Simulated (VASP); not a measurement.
Here is a VASP 6.6.1 calculation.

File INCAR:

```
SYSTEM = Bi
ALGO = Fast
EDIFF = 1E-7
ENCUT = 520
GGA = PS
ISIF = 2
ISMEAR = 0
LASPH = .True.
LCHARG = .False.
LREAL = .False.
LWAVE = .False.
NBANDS = 22
NELM = 60
PREC = Accurate
SIGMA = 0.15
```

KPOINTS

```
k-points
0
Gamma
  12 12 12
  0 0 0
```

File POSCAR:

```
Bi
1.0
    2.2389046832      1.2926322216      4.0133100000
   -2.2389046832      1.2926322216      4.0133100000
    0.0000000000     -2.5852644431      4.0133100000
Bi
2
Direct
    0.2338900000      0.2338900000      0.2338900000
    0.7661100000      0.7661100000      0.7661100000
```

Potentials or basis: VASP PAW PBE potentials, release 64 (Bi_d).

The run is started by

```bash
$ cat potpaw_PBE.64/Bi_d/POTCAR > POTCAR
$ mpirun -np 1 vasp_std > vasp.out
```

Q: What does it give for the pressure?

A: 0.2 GPa.

Q: Predict the band gap on the k mesh.

A: Zero (bands 15 and 16 overlap by 0.29 eV).

Forces in eV/Å, atoms in the order of the input:
```
Bi   0.000  0.000  0.157
Bi   0.000  0.000 -0.157
```

Caveat: the cell differs from its parent crystal (strain -0.015 along x and y, +0.015 along z); the PAW data sets were made with another functional, which shifts forces and pressure a little; spin-orbit coupling is left out, which moves the levels of the heavy elements.

Cost: the PBEsol single point behind this (2 atoms in its input) took 5 min (wall time) on one MPI rank of Intel Xeon Platinum 8259CL (Skylake/Cascade Lake). The host was shared, so the time is rough.
